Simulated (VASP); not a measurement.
# BC5 (P6/mmm) in VASP: relaxation of cell and atoms with PBE

Aim: the relaxation of cell and atoms of BC5 with PBE.

Everything below comes from runs of VASP 6.6.1. Logs are shortened: lines on timing, memory, paths and dates and some standing lists are left out, and cuts for length are marked.

## Step 1: The cell of the first run

It takes space group P6/mmm (No. 191, hexagonal). The conventional cell has a = 3.060 Å, b = 3.060 Å, c = 7.785 Å, α = 90.00°, β = 90.00°, γ = 120.00°. Within 2.3 Å of B (site symmetry 6/mmm) lie 6 C at 1.77 Å. Within 2.0 Å of C (site symmetry mmm) lie 4 C at 1.53 Å. C (site symmetry -6m2) has 3 B at 1.77 Å and 3 C at 1.77 Å within 2.3 Å.

The cell was generated, and may not be a known phase.

## Step 2: Relaxation of cell and atoms, PBE

The input, INCAR:

```
PREC = Accurate
ENCUT = 1300
EDIFF = 1E-7
ISMEAR = 0
SIGMA = 0.1
LREAL = False
LASPH = True
NELM = 120
ALGO = Normal
ISIF = 3
LWAVE = False
LCHARG = False
GGA = PE
IBRION = 2
NSW = 100
EDIFFG = -0.01
GGA_COMPAT = False
NELMIN = 4
```

The input, KPOINTS:

```
Automatic mesh
0
Gamma
  12 12 6
```

The input, POSCAR:

```
BC5
1.0
    3.0601385491      0.0000000000      0.0000000000
   -1.5300692745      2.6501577226      0.0000000000
    0.0000000000      0.0000000000      7.7851708338
B C
1 5
Direct
    0.0000000000      0.0000000000      0.0000000000
    0.5000000000      0.0000000000      0.5000000000
    0.5000000000      0.5000000000      0.5000000000
    0.0000000000      0.5000000000      0.5000000000
    0.3333333333      0.6666666667      0.0000000000
    0.6666666667      0.3333333333      0.0000000000
```

Potentials or basis: VASP PAW PBE potentials, release 64 (B_h, C_h).

Run with:

```console
$ cat potpaw_PBE.64/B_h/POTCAR potpaw_PBE.64/C_h/POTCAR > POTCAR
$ mpirun -np 1 vasp_std > vasp.out
```

OUTCAR:

```text
PREC = Accurate
   ENCUT = 1300
   EDIFF = 1E-7
   ISMEAR = 0
   LREAL = False
   LASPH = True
   NELM = 120
   ISIF = 3
   GGA = PE
   IBRION = 2
   NSW = 100
   EDIFFG = -0.01
   NELMIN = 4

 ion  position               nearest neighbor table
   1  0.000  0.000  0.000-
   2  0.500  0.000  0.500-
   3  0.500  0.500  0.500-
   4  0.000  0.500  0.500-
   5  0.333  0.667  0.000-
   6  0.667  0.333  0.000-

  LATTYP: Found a hexagonal cell.
 ALAT       =     3.0601385491
 C/A-ratio  =     2.5440582865

  Lattice vectors:

 A1 = (   3.0601385491,   0.0000000000,   0.0000000000)
 A2 = (  -1.5300692745,   2.6501577226,   0.0000000000)
 A3 = (   0.0000000000,   0.0000000000,   7.7851708338)

Analysis of symmetry for initial positions (statically):
=====================================================================
 Subroutine PRICEL returns:
 Original cell was already a primitive cell.

 Routine SETGRP: Setting up the symmetry group for a
 hexagonal supercell.

 Subroutine GETGRP returns: Found 24 space group operations
 (whereof 24 operations were pure point group operations)
 out of a pool of 24 trial point group operations.

The static configuration has the point symmetry D_6h.

Analysis of symmetry for dynamics (positions and initial velocities):
=====================================================================
 Subroutine PRICEL returns:
 Original cell was already a primitive cell.

 Routine SETGRP: Setting up the symmetry group for a
 hexagonal supercell.

 Subroutine GETGRP returns: Found 24 space group operations
 (whereof 24 operations were pure point group operations)
 out of a pool of 24 trial point group operations.

The dynamic configuration has the point symmetry D_6h.

 Subroutine INISYM returns: Found 24 space group operations
 (whereof 24 operations are pure point group operations),
 and found     1 'primitive' translations

----------------------------------------------------------------------------------------

                                     Primitive cell

  volume of cell :      63.1366

  direct lattice vectors                    reciprocal lattice vectors
     3.060138549  0.000000000  0.000000000     0.326782590  0.188668016  0.000000000
    -1.530069274  2.650157723  0.000000000     0.000000000  0.377336032  0.000000000
[... 113 lines left out ...]
     AMIX_MAG =   1.60;   BMIX_MAG =  1.00
  volume/ion in A,a.u.               =      10.52        71.01
  Fermi-wavevector in a.u.,A,eV,Ry     =   1.169204  2.209476 18.599695  1.367039
  Thomas-Fermi vector in A             =   2.305680
   LORBIT       =      0    0 simple, 1 ext, 2 COOP (PROOUT), +10 PAW based schemes
   GGA     = PE    functional components
   LHFCALC =     F    Hartree Fock is set to
   AEXX    =    0.0000 exact exchange contribution
   IVDW    =     0    specifies the selected vdW correction
   LEPSILON=     F    determine dielectric tensor
   LRPA    =     F    only Hartree local field effects (RPA)
 conjugate gradient relaxation of ions
 non-spin polarized calculation
 Gauss-broadening in eV      SIGMA  =   0.10
  energy-cutoff  :     1300.00
  volume of cell :       63.14
 maximum number of plane-waves:      6771
 NGX is ok and might be reduce to    36

--------------------------------------- Ionic step        1  -------------------------------------------

 number of electron      23.0000000 magnetization

 Free energy of the ion-electron system (eV)
  ---------------------------------------------------
  ext. energy  EPLUGINS =         0.00000000
  ---------------------------------------------------
  free energy    TOTEN  =       -36.76796563 eV

  energy without entropy =      -36.75144315  energy(sigma->0) =      -36.75970439

------------------------ aborting loop because EDIFF is reached ----------------------------------------

  FORCE on cell =-STRESS in cart. coord.  units (eV):
  Direction    XX          YY          ZZ          XY          YZ          ZX
  --------------------------------------------------------------------------------------
  -------------------------------------------------------------------------------------
  Total       -1.1986601     -1.1986601      0.1199104     -0.0000000      0.0000000      0.0000000
  in kB      -30.4176516    -30.4176516      3.0428914     -0.0000000      0.0000000      0.0000000
  external PRESSURE =     -19.2641373 kB  Pullay stress =       0.0000000 kB
[... 307 lines left out ...]
--------------------------------------- Ionic step        9  -------------------------------------------

 number of electron      23.0000000 magnetization

 Free energy of the ion-electron system (eV)
  ---------------------------------------------------
  ext. energy  EPLUGINS =         0.00000000
  ---------------------------------------------------
  free energy    TOTEN  =       -36.77702035 eV

  energy without entropy =      -36.75860499  energy(sigma->0) =      -36.76781267

 E-fermi :   4.6217     XC(G=0):  -9.2884

 val. band max:        4.6140435064   @ k =   0.2500   0.2500   0.1667
 cond. band min:       4.6223437775   @ k =   0.2500   0.2500   0.0000
 fundamental gap:      0.0083002711
 Fermi energy:         4.6216943703

 k-point     1 :       0.0000    0.0000    0.0000
  band No.  band energies     occupation
      1     -16.9326      2.00000
      2     -14.3441      2.00000
      3      -9.2050      2.00000
      4      -4.4703      2.00000
      5      -2.7126      2.00000
      6      -1.9397      2.00000
      7      -1.9397      2.00000
      8      -0.6758      2.00000
      9      -0.6758      2.00000
     10       1.0796      2.00000
     11       1.0796      2.00000
     12       3.5739      2.00000
     13       3.5739      2.00000
     14       4.4730      1.96454
[... 401 lines left out ...]
      2     -12.6524      2.00000
      3     -11.3220      2.00000
      4      -7.3196      2.00000
      5      -4.8275      2.00000
      6      -4.2391      2.00000
      7      -2.8460      2.00000
      8      -2.5235      2.00000
      9      -0.6077      2.00000
     10       2.0016      2.00000
     11       3.8979      2.00000
     12       5.3533      0.00000
     13       6.6210      0.00000
     14       8.1735      0.00000
     15       8.2981      0.00000

 [... further k-points ...]

------------------------ aborting loop because EDIFF is reached ----------------------------------------

  FORCE on cell =-STRESS in cart. coord.  units (eV):
  Direction    XX          YY          ZZ          XY          YZ          ZX
  --------------------------------------------------------------------------------------
  -------------------------------------------------------------------------------------
  Total        0.0444064      0.0444064      0.0255252      0.0000000      0.0000000     -0.0000000
  in kB        1.0999353      1.0999353      0.6322520      0.0000000      0.0000000     -0.0000000
  external PRESSURE =       0.9440408 kB  Pullay stress =       0.0000000 kB
[... 21 lines left out ...]
  FREE ENERGIE OF THE ION-ELECTRON SYSTEM (eV)
  ---------------------------------------------------
  free  energy   TOTEN  =       -36.7770203480 eV

  energy  without entropy=      -36.7586049934  energy(sigma->0) =      -36.76781267

 reached required accuracy - stopping structural energy minimisation
```

OSZICAR:

```text
N       E                     dE             d eps       ncg     rms          rms(c)
DAV:   1     0.164149346499E+03    0.16415E+03   -0.18325E+04  2280   0.276E+03
DAV:   2    -0.204981758770E+02   -0.18465E+03   -0.18101E+03  3103   0.353E+02
[... 90 lines left out ...]
DAV:   6    -0.367770172950E+02    0.12046E-02   -0.60165E-04  2945   0.144E-01    0.256E-02
DAV:   7    -0.367772739513E+02   -0.25666E-03   -0.25839E-04  2854   0.765E-02    0.975E-02
DAV:   8    -0.367770383425E+02    0.23561E-03   -0.17386E-04  2623   0.578E-02    0.259E-02
DAV:   9    -0.367770301078E+02    0.82347E-05   -0.64318E-06  2868   0.172E-02    0.188E-02
DAV:  10    -0.367770203327E+02    0.97751E-05   -0.40425E-06  2798   0.972E-03    0.192E-03
DAV:  11    -0.367770203480E+02   -0.15296E-07   -0.16584E-07  2461   0.298E-03
   9 F= -.36777020E+02 E0= -.36767813E+02  d E =-.217287E-02
```

CONTCAR:

```text
BC5
   1.00000000000000
     3.0424445704456597   -0.0000000000003388    0.0000000000000000
    -1.5212222851734130    2.6348342875918522   -0.0000000000000000
     0.0000000000000000   -0.0000000000000000    8.0688776449768422
  B               C
     1     5
Direct
     0.0000000000000000    1.0000000000000000    0.0000000000000000
     0.5000000000000000    0.0000000000000000    0.5000000000000000
     0.5000000000000000    0.5000000000000000    0.5000000000000000
     0.0000000000000000    0.5000000000000000    0.5000000000000000
     0.3333333332999970    0.6666666667000030    0.0000000000000000
     0.6666666667000030    0.3333333332999970    1.0000000000000000

  0.00000000E+00  0.00000000E+00  0.00000000E+00
  0.00000000E+00  0.00000000E+00  0.00000000E+00
  0.00000000E+00  0.00000000E+00  0.00000000E+00
  0.00000000E+00  0.00000000E+00  0.00000000E+00
  0.00000000E+00  0.00000000E+00  0.00000000E+00
  0.00000000E+00  0.00000000E+00  0.00000000E+00
```

Run time: 32 min. Hardware: 1 thread of Intel Xeon Platinum 8259CL at 2.50GHz (Skylake/Cascade Lake), shared host; peak memory 0.52 GiB.

Results:

```
Free energy                           : -36.7770 eV
Relaxed volume                        : 10.78 Å³/atom
Relaxed cell                          : a = 3.042 Å, b = 3.042 Å, c = 8.069 Å, α = 90.00°, β = 90.00°, γ = 120.00°
Space group after relaxing (to 0.1 Å) : P6/mmm (No. 191)
Energy gained by relaxing             : 1.5 meV/atom
Ionic steps                           : 9
Pressure after relaxing               : 0.1 GPa
Band gap on the k mesh                : zero (an odd number of electrons rules out a gap without spin polarisation)
```

Step by step:
```tsv
step	energy change (eV)	largest force (eV/Å)	pressure (GPa)	volume (Å³)
1	0.0000	0.0000	-1.93	63.14
2	-0.0040	0.0000	1.35	61.99
3	-0.0069	0.0000	0.09	62.45
4	-0.0069	0.0000	0.13	62.43
5	-0.0070	0.0000	0.13	62.48
6	-0.0072	0.0000	0.13	62.63
7	-0.0076	0.0000	0.12	62.92
8	-0.0083	0.0000	0.11	63.51
9	-0.0091	0.0000	0.09	64.68
```

Final structure:
```cif
data_structure
_symmetry_space_group_name_H-M 'P 1'
_symmetry_Int_Tables_number 1
_cell_length_a 3.0424
_cell_length_b 3.0424
_cell_length_c 8.0689
_cell_angle_alpha 90.000
_cell_angle_beta 90.000
_cell_angle_gamma 120.000
_cell_volume 64.68
loop_
_atom_site_label
_atom_site_type_symbol
_atom_site_fract_x
_atom_site_fract_y
_atom_site_fract_z
_atom_site_occupancy
B1 B 0.00000 0.00000 0.00000 1
C1 C 0.50000 0.00000 0.50000 1
C2 C 0.50000 0.50000 0.50000 1
C3 C 0.00000 0.50000 0.50000 1
C4 C 0.33333 0.66667 0.00000 1
C5 C 0.66667 0.33333 0.00000 1
```

Caveat: this functional lacks dispersion, which binds layers or chains, so the pressure and a relaxed spacing across them are unreliable; an odd number of electrons without spin polarisation forces a metal; a magnetic or distorted state may lie lower.
